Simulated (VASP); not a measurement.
# Hf2ZrC3 (P4mm) in VASP: a series of runs

The runs below take Hf2ZrC3 through single point, with PBE.

All numbers are computed with VASP 6.6.1; they aren't measurements. Logs are shortened: lines on timing, memory, paths and dates and some standing lists are left out, and cuts for length are marked.

### 1 The cell of the first run

The structure is tetragonal, space group P4mm (No. 99). Conventional cell: a = 3.251 Å, b = 3.251 Å, c = 8.921 Å, α = 90.00°, β = 90.00°, γ = 90.00°. Within 3.0 Å of Zr (site symmetry 4mm) lie 5 C at 2.28 to 2.30 Å. Hf (site symmetry 4mm) has 6 C at 2.30 to 2.35 Å within 3.0 Å. Within 3.0 Å of Hf (site symmetry 4mm) lie 5 C at 2.25 to 2.30 Å. C (site symmetry 4mm) has 5 Hf at 2.30 to 2.35 Å within 3.0 Å. Within 3.0 Å of C (site symmetry 4mm) lie 4 Zr at 2.30 Å and 1 Hf at 2.33 Å. Within 3.0 Å of C (site symmetry 4mm) lie 5 Hf at 2.25 to 2.30 Å and 1 Zr at 2.28 Å.

The cell was generated, and may not be a known phase.

### 2 Single point, PBE

INCAR reads:

```
PREC = Accurate
ENCUT = 600
EDIFF = 1E-6
ISMEAR = 0
SIGMA = 0.2
LREAL = False
LASPH = True
NELM = 120
ALGO = Normal
ISIF = 2
LWAVE = False
LCHARG = False
GGA = PE
NBANDS = 31
GGA_COMPAT = False
```

KPOINTS reads:

```
Automatic mesh
0
Gamma
  5 5 2
```

POSCAR reads:

```
Hf2ZrC3
1.0
    3.2513797106      0.0000000000      0.0000000000
    0.0000000000      3.2513797106      0.0000000000
    0.0000000000      0.0000000000      8.9207163483
Zr Hf C
1 2 3
Direct
    0.5000000000      0.5000000000      0.1719531232
    0.0000000000      0.0000000000      0.9168552203
    0.5000000000      0.5000000000      0.6639381607
    0.0000000000      0.0000000000      0.6534147713
    0.0000000000      0.0000000000      0.1779135264
    0.5000000000      0.5000000000      0.9159271680
```

Potentials or basis: VASP PAW PBE potentials, release 64 (Zr_sv, Hf_pv, C).

Command:

```bash
cat potpaw_PBE.64/Zr_sv/POTCAR potpaw_PBE.64/Hf_pv/POTCAR potpaw_PBE.64/C/POTCAR > POTCAR
mpirun -np 1 vasp_std > vasp.out
```

OUTCAR:

```text
PREC = Accurate
   ENCUT = 600
   EDIFF = 1E-6
   ISMEAR = 0
   LREAL = False
   LASPH = True
   NELM = 120
   ISIF = 2
   GGA = PE

 ion  position               nearest neighbor table
   1  0.500  0.500  0.172-   6 2.28   5 2.30   5 2.30   5 2.30   5 2.30   2 3.23   2 3.23   2 3.23
                             2 3.23
   2  0.000  0.000  0.917-   6 2.30   6 2.30   6 2.30   6 2.30   5 2.33   4 2.35   3 3.22   3 3.22
                             3 3.22   3 3.22   1 3.23   1 3.23   1 3.23   1 3.23
   3  0.500  0.500  0.664-   6 2.25   4 2.30   4 2.30   4 2.30   4 2.30   2 3.22   2 3.22   2 3.22
                             2 3.22
   4  0.000  0.000  0.653-   3 2.30   3 2.30   3 2.30   3 2.30   2 2.35
   5  0.000  0.000  0.178-   1 2.30   1 2.30   1 2.30   1 2.30   2 2.33
   6  0.500  0.500  0.916-   3 2.25   1 2.28   2 2.30   2 2.30   2 2.30   2 2.30

  LATTYP: Found a simple tetragonal cell.
 ALAT       =     3.2513797106
 C/A-ratio  =     2.7436710389

  Lattice vectors:

 A1 = (   3.2513797106,   0.0000000000,   0.0000000000)
 A2 = (   0.0000000000,   3.2513797106,   0.0000000000)
 A3 = (   0.0000000000,   0.0000000000,   8.9207163483)

Analysis of symmetry for initial positions (statically):
=====================================================================
 Subroutine PRICEL returns:
 Original cell was already a primitive cell.

 Routine SETGRP: Setting up the symmetry group for a
 simple tetragonal supercell.

 Subroutine GETGRP returns: Found  8 space group operations
 (whereof  8 operations were pure point group operations)
 out of a pool of 16 trial point group operations.

The static configuration has the point symmetry C_4v.

Analysis of symmetry for dynamics (positions and initial velocities):
=====================================================================
 Subroutine PRICEL returns:
 Original cell was already a primitive cell.

 Routine SETGRP: Setting up the symmetry group for a
 simple tetragonal supercell.

 Subroutine GETGRP returns: Found  8 space group operations
 (whereof  8 operations were pure point group operations)
 out of a pool of 16 trial point group operations.

The dynamic configuration has the point symmetry C_4v.

 Subroutine INISYM returns: Found  8 space group operations
 (whereof  8 operations are pure point group operations),
 and found     1 'primitive' translations

----------------------------------------------------------------------------------------

                                     Primitive cell

  volume of cell :      94.3051

[... 87 lines left out ...]
   IBRION =     -1    ionic relax: 0-MD 1-quasi-New 2-CG
   NFREE  =      0    steps in history (QN), initial steepest desc. (CG)
   ISIF   =      2    stress and relaxation
   ISYM   =      2    0-nonsym 1-usesym 2-fastsym
   POTIM  = 0.5000    time-step for ionic-motion
   TEBEG  =    0.0;   TEEND  =   0.0 temperature during run
   PSTRESS=    0.0 pullay stress
   NELECT =      44.0000    total number of electrons
   NUPDOWN=      -1.0000    fix difference up-down
   EMIN   =  10.00;   EMAX   =-10.00  energy-range for DOS
   EFERMI =   0.00;   METHOD = LEGACY
   ISMEAR =     0;   SIGMA  =   0.20  broadening in eV -4-tet -1-fermi 0-gaus
   EFERMI_NEDOS =   21; number of points for ismear=-14 and -15
   IALGO  =     38    algorithm
   IMIX   =      4    mixing-type and parameters
     AMIX     =   0.40;   BMIX     =  1.00
     AMIX_MAG =   1.60;   BMIX_MAG =  1.00
  volume/ion in A,a.u.               =      15.72       106.07
  Fermi-wavevector in a.u.,A,eV,Ry     =   1.269738  2.399456 21.935773  1.612234
  Thomas-Fermi vector in A             =   2.402763
   LORBIT       =      0    0 simple, 1 ext, 2 COOP (PROOUT), +10 PAW based schemes
   GGA     = PE    functional components
   LHFCALC =     F    Hartree Fock is set to
   AEXX    =    0.0000 exact exchange contribution
   IVDW    =     0    specifies the selected vdW correction
   LEPSILON=     F    determine dielectric tensor
   LRPA    =     F    only Hartree local field effects (RPA)
 non-spin polarized calculation
 Gauss-broadening in eV      SIGMA  =   0.20
  energy-cutoff  :      600.00
  volume of cell :       94.31
 maximum number of plane-waves:      3188
 NGX is ok and might be reduce to    28
   NGX = 13   NGY = 13   NGZ = 35

 number of electron      44.0000003 magnetization

 Free energy of the ion-electron system (eV)
  ---------------------------------------------------
  ext. energy  EPLUGINS =         0.00000000
  ---------------------------------------------------
  free energy    TOTEN  =       -59.30323039 eV

  energy without entropy =      -59.28752340  energy(sigma->0) =      -59.29537689

 E-fermi :   5.0753     XC(G=0): -10.7054

 val. band max:        4.9228021885   @ k =   0.0000   0.0000   0.5000
 cond. band min:       5.1847844581   @ k =   0.4000   0.4000   0.0000
 fundamental gap:      0.2619822695
 Fermi energy:         5.0752787428

 k-point     1 :       0.0000    0.0000    0.0000
  band No.  band energies     occupation
      1     -42.9941      2.00000
      2     -25.1019      2.00000
      3     -24.6284      2.00000
      4     -24.5752      2.00000
      5     -24.5752      2.00000
      6     -24.4308      2.00000
[... 397 lines left out ...]
     30      10.6295      0.00000
     31      11.0387      0.00000

------------------------ aborting loop because EDIFF is reached ----------------------------------------

  FORCE on cell =-STRESS in cart. coord.  units (eV):
  Direction    XX          YY          ZZ          XY          YZ          ZX
  --------------------------------------------------------------------------------------
  -------------------------------------------------------------------------------------
  Total        0.2535787      0.2535787      0.1679692      0.0000000      0.0000000      0.0000000
  in kB        4.3081251      4.3081251      2.8536795      0.0000000      0.0000000      0.0000000
  external PRESSURE =       3.8233099 kB  Pullay stress =       0.0000000 kB

 VOLUME and BASIS-vectors are now :
 -----------------------------------------------------------------------------
  energy-cutoff  :      600.00
  volume of cell :       94.31
      direct lattice vectors                 reciprocal lattice vectors
     3.251379711  0.000000000  0.000000000     0.307561740  0.000000000  0.000000000
     0.000000000  3.251379711  0.000000000     0.000000000  0.307561740  0.000000000
     0.000000000  0.000000000  8.920716348     0.000000000  0.000000000  0.112098621

 POSITION                                       TOTAL-FORCE (eV/Angst)
 -----------------------------------------------------------------------------------
      1.62569      1.62569      1.53395         0.000000     -0.000000     -0.061841
      0.00000      0.00000      8.17901        -0.000000     -0.000000     -0.040606
      1.62569      1.62569      5.92280         0.000000      0.000000      0.101503
      0.00000      0.00000      5.82893         0.000000     -0.000000      0.105944
      0.00000      0.00000      1.58712         0.000000     -0.000000     -0.058170
      1.62569      1.62569      8.17073         0.000000      0.000000     -0.046831
 -----------------------------------------------------------------------------------
    total drift:                                0.000000      0.000000      0.000019

  FREE ENERGIE OF THE ION-ELECTRON SYSTEM (eV)
  ---------------------------------------------------
  free  energy   TOTEN  =       -59.3032303909 eV

  energy  without entropy=      -59.2875233973  energy(sigma->0) =      -59.29537689
```

Run time: 87 s. Hardware: 1 thread of Intel Xeon 8481C, shared host; peak memory 0.24 GiB.

What came out:

```yaml
Free_energy: -59.3032 eV
Pressure: 0.4 GPa
Largest_force: 0.106 eV/Å
Band_gap_on_the_k_mesh: zero (bands 22 and 23 overlap by 0.55 eV)
```

Forces on the atoms (eV/Å):
```
Zr   0.000  0.000 -0.062
Hf   0.000  0.000 -0.041
Hf   0.000  0.000  0.102
C    0.000  0.000  0.106
C    0.000  0.000 -0.058
C    0.000  0.000 -0.047
```

Stress tensor (GPa, compression positive):
```
0.43 0.00 0.00
0.00 0.43 0.00
0.00 0.00 0.29
```

Levels at points of the mesh, in eV from the Fermi level:
```
           k point  band 20  band 21  band 22  band 23  band 24  band 25
(0.00, 0.00, 0.00)    -0.16     0.36     0.36     0.88     0.97     1.03
(0.00, 0.00, 0.50)    -0.15     0.35     0.35     0.91     1.07     1.07
```

Caveat: the k points lie up to 0.39 Å⁻¹ apart, too coarse for converged energies and pressures of a metal; spin-orbit coupling is left out, which moves the levels of the heavy elements.

### 3 Single point, PBE

This run uses another cell than the first one, of 16.39 Å³/atom.

INCAR reads:

```
PREC     = Accurate       # precision mode
ENCUT    = 600            # plane-wave cutoff, eV
EDIFF    = 1E-6           # SCF threshold, eV
ISMEAR   = 0              # smearing method
SIGMA    = 0.2            # smearing width, eV
LREAL    = F              # projectors in reciprocal space
LASPH    = T              # aspherical terms in the spheres
NELM     = 120            # most SCF steps
ALGO     = Normal         # electronic algorithm
ISIF     = 2              # what is computed and relaxed
LWAVE    = F              # write WAVECAR
LCHARG   = T              # write CHGCAR
GGA      = PE             # functional
LELF     = T              # ELF
LVHAR    = T            
NBANDS   = 31             # bands
GGA_COMPAT= F
```

KPOINTS reads:

```
regular mesh
0
Gamma
  5 5 3
```

POSCAR reads:

```
Hf2ZrC3
1.0
    3.4928209452      0.0000000000      0.0000000000
    0.0000000000      3.4928209452      0.0000000000
    0.0000000000      0.0000000000      8.0611545851
Zr Hf C
1 2 3
Direct
    0.0000000000      0.0000000000      0.5239712086
    0.5000000000      0.5000000000      0.8269955780
    0.0000000000      0.0000000000      0.1368559526
    0.5000000000      0.0000000000      0.9873329421
    0.0000000000      0.5000000000      0.9873329421
    0.5000000000      0.5000000000      0.5375104165
```

Potentials or basis: VASP PAW PBE potentials, release 64 (Zr_sv, Hf_pv, C).

Command:

```bash
cat potpaw_PBE.64/Zr_sv/POTCAR potpaw_PBE.64/Hf_pv/POTCAR potpaw_PBE.64/C/POTCAR > POTCAR
mpirun -np 1 vasp_std > vasp.out
```

OUTCAR:

```text
PREC = Accurate
   ENCUT = 600
   EDIFF = 1E-6
   ISMEAR = 0
   LREAL = F
   LASPH = T
   NELM = 120
   ISIF = 2
   GGA = PE

 ion  position               nearest neighbor table
   1  0.000  0.000  0.524-   6 2.47   6 2.47   6 2.47   6 2.47   3 3.12   2 3.47   2 3.47   2 3.47
                             2 3.47
   2  0.500  0.500  0.827-   4 2.17   5 2.17   4 2.17   5 2.17   6 2.33   1 3.47   1 3.47   1 3.47
                             1 3.47   3 3.51   3 3.51   3 3.51   3 3.51
   3  0.000  0.000  0.137-   4 2.12   5 2.12   5 2.12   4 2.12   1 3.12   2 3.51   2 3.51   2 3.51
                             2 3.51
   4  0.500  0.000  0.987-   3 2.12   3 2.12   2 2.17   2 2.17
   5  0.000  0.500  0.987-   3 2.12   3 2.12   2 2.17   2 2.17
   6  0.500  0.500  0.538-   2 2.33   1 2.47   1 2.47   1 2.47   1 2.47

  LATTYP: Found a simple tetragonal cell.
 ALAT       =     3.4928209452
 C/A-ratio  =     2.3079209360

  Lattice vectors:

 A1 = (   3.4928209452,   0.0000000000,   0.0000000000)
 A2 = (   0.0000000000,   3.4928209452,   0.0000000000)
 A3 = (   0.0000000000,   0.0000000000,   8.0611545851)

Analysis of symmetry for initial positions (statically):
=====================================================================
 Subroutine PRICEL returns:
 Original cell was already a primitive cell.

 Routine SETGRP: Setting up the symmetry group for a
 simple tetragonal supercell.

 Subroutine GETGRP returns: Found  8 space group operations
 (whereof  8 operations were pure point group operations)
 out of a pool of 16 trial point group operations.

The static configuration has the point symmetry C_4v.

Analysis of symmetry for dynamics (positions and initial velocities):
=====================================================================
 Subroutine PRICEL returns:
 Original cell was already a primitive cell.

 Routine SETGRP: Setting up the symmetry group for a
 simple tetragonal supercell.

 Subroutine GETGRP returns: Found  8 space group operations
 (whereof  8 operations were pure point group operations)
 out of a pool of 16 trial point group operations.
[... 119 lines left out ...]
  Thomas-Fermi vector in A             =   2.386026
   LORBIT       =      0    0 simple, 1 ext, 2 COOP (PROOUT), +10 PAW based schemes
   GGA     = PE    functional components
   LHFCALC =     F    Hartree Fock is set to
   AEXX    =    0.0000 exact exchange contribution
   IVDW    =     0    specifies the selected vdW correction
   LEPSILON=     F    determine dielectric tensor
   LRPA    =     F    only Hartree local field effects (RPA)
 non-spin polarized calculation
 Gauss-broadening in eV      SIGMA  =   0.20
  energy-cutoff  :      600.00
  volume of cell :       98.34
 maximum number of plane-waves:      3296
 NGX is ok and might be reduce to    28
   NGX = 13   NGY = 13   NGZ = 33

 number of electron      43.9999997 magnetization

 Free energy of the ion-electron system (eV)
  ---------------------------------------------------
  ext. energy  EPLUGINS =         0.00000000
  ---------------------------------------------------
  free energy    TOTEN  =       -53.46145679 eV

  energy without entropy =      -53.42105780  energy(sigma->0) =      -53.44125729

 E-fermi :   5.3011     XC(G=0): -10.7412

 val. band max:        5.0776369890   @ k =   0.0000   0.0000   0.0000
 cond. band min:       5.3523880987   @ k =   0.4000   0.0000   0.3333
 fundamental gap:      0.2747511097
 Fermi energy:         5.3010802811

 k-point     1 :       0.0000    0.0000    0.0000
  band No.  band energies     occupation
      1     -43.4782      2.00000
      2     -25.3655      2.00000
      3     -25.1218      2.00000
      4     -25.1218      2.00000
      5     -25.0668      2.00000
      6     -24.9775      2.00000
[... 397 lines left out ...]
     30       9.5930      0.00000
     31       9.7561      0.00000

------------------------ aborting loop because EDIFF is reached ----------------------------------------

  FORCE on cell =-STRESS in cart. coord.  units (eV):
  Direction    XX          YY          ZZ          XY          YZ          ZX
  --------------------------------------------------------------------------------------
  -------------------------------------------------------------------------------------
  Total       -0.1745117     -0.1745117      0.1954438      0.0000000      0.0000000      0.0000000
  in kB       -2.8430548     -2.8430548      3.1840694      0.0000000      0.0000000      0.0000000
  external PRESSURE =      -0.8340134 kB  Pullay stress =       0.0000000 kB

 VOLUME and BASIS-vectors are now :
 -----------------------------------------------------------------------------
  energy-cutoff  :      600.00
  volume of cell :       98.34
      direct lattice vectors                 reciprocal lattice vectors
     3.492820945  0.000000000  0.000000000     0.286301536  0.000000000  0.000000000
     0.000000000  3.492820945  0.000000000     0.000000000  0.286301536  0.000000000
     0.000000000  0.000000000  8.061154585     0.000000000  0.000000000  0.124051709

 POSITION                                       TOTAL-FORCE (eV/Angst)
 -----------------------------------------------------------------------------------
      0.00000      0.00000      4.22381         0.000000     -0.000000     -0.027482
      1.74641      1.74641      6.66654        -0.000000      0.000000      0.056526
      0.00000      0.00000      1.10322        -0.000000     -0.000000     -0.073808
      1.74641      0.00000      7.95904        -0.000000      0.000000     -0.002565
      0.00000      1.74641      7.95904         0.000000     -0.000000     -0.002565
      1.74641      1.74641      4.33295         0.000000     -0.000000      0.049895
 -----------------------------------------------------------------------------------
    total drift:                               -0.000000     -0.000000      0.000307

  FREE ENERGIE OF THE ION-ELECTRON SYSTEM (eV)
  ---------------------------------------------------
  free  energy   TOTEN  =       -53.4614567880 eV

  energy  without entropy=      -53.4210577951  energy(sigma->0) =      -53.44125729
```

OSZICAR:

```text
N       E                     dE             d eps       ncg     rms          rms(c)
DAV:   1     0.275516294201E+03    0.27552E+03   -0.24928E+04   744   0.151E+03
DAV:   2    -0.424003428386E+02   -0.31792E+03   -0.30418E+03   884   0.376E+02
DAV:   3    -0.668723717382E+02   -0.24472E+02   -0.23773E+02  1184   0.751E+01
DAV:   4    -0.678892700960E+02   -0.10169E+01   -0.10151E+01  1104   0.130E+01
DAV:   5    -0.679388432768E+02   -0.49573E-01   -0.49572E-01  1036   0.189E+00    0.815E+01
DAV:   6    -0.600099476008E+02    0.79289E+01   -0.23149E+02   967   0.398E+01    0.410E+01
DAV:   7    -0.559455175835E+02    0.40644E+01   -0.88096E+01  1011   0.336E+01    0.472E+01
DAV:   8    -0.548409466322E+02    0.11046E+01   -0.29197E+01   957   0.138E+01    0.129E+01
DAV:   9    -0.534646542155E+02    0.13763E+01   -0.80650E+00   957   0.860E+00    0.323E+00
DAV:  10    -0.534638914271E+02    0.76279E-03   -0.61629E-01  1019   0.320E+00    0.249E+00
DAV:  11    -0.534617492202E+02    0.21422E-02   -0.52782E-02   977   0.120E+00    0.122E+00
DAV:  12    -0.534619960578E+02   -0.24684E-03   -0.15907E-02   979   0.679E-01    0.645E-01
DAV:  13    -0.534614245083E+02    0.57155E-03   -0.23736E-03   955   0.224E-01    0.172E-01
DAV:  14    -0.534614512769E+02   -0.26769E-04   -0.31746E-04  1049   0.887E-02    0.583E-02
DAV:  15    -0.534614596192E+02   -0.83424E-05   -0.34056E-05   952   0.333E-02    0.466E-02
DAV:  16    -0.534614562834E+02    0.33358E-05   -0.15576E-05   986   0.171E-02    0.191E-02
DAV:  17    -0.534614567880E+02   -0.50456E-06   -0.21890E-06   714   0.709E-03
   1 F= -.53461457E+02 E0= -.53441257E+02  d E =-.403990E-01
```

stdout:

```text
POSCAR found type information on POSCAR ZrHfC
 POSCAR found :  3 types and       6 ions
 scaLAPACK will be used
 LDA part: xc-table for (Slater+PW92), standard interpolation
 POSCAR, INCAR and KPOINTS ok, starting setup
 FFT: planning ... GRIDC
 FFT: planning ... GRID_SOFT
 FFT: planning ... GRID
 WAVECAR not read
 entering main loop
```

It took 50 s on 1 thread of Intel Xeon 8481C, shared host; peak memory 0.24 GiB.

Results:

* Free energy: -53.4615 eV
* Pressure: -0.1 GPa
* Largest force: 0.074 eV/Å
* Band gap on the k mesh: zero (bands 22 and 23 overlap by 0.04 eV)

Forces in eV/Å, atoms in the order of the input:
```
Zr   0.000  0.000 -0.027
Hf   0.000  0.000  0.057
Hf   0.000  0.000 -0.074
C    0.000  0.000 -0.003
C    0.000  0.000 -0.003
C    0.000  0.000  0.050
```

Stress tensor (GPa, compression positive):
```
-0.28  0.00  0.00
 0.00 -0.28  0.00
 0.00  0.00  0.32
```

Levels at points of the mesh, in eV from the Fermi level:
```csv
k point,band 18,band 19,band 20,band 21,band 22,band 23,band 24,band 25,band 26,band 27
"(0.00, 0.00, 0.00)",-2.59,-1.23,-0.44,-0.22,-0.22,0.79,0.81,0.81,2.49,2.49
```

Caveat: spin-orbit coupling is left out, which moves the levels of the heavy elements.

The gap in the log of VASP goes by the Fermi energy; the results here count the filled bands.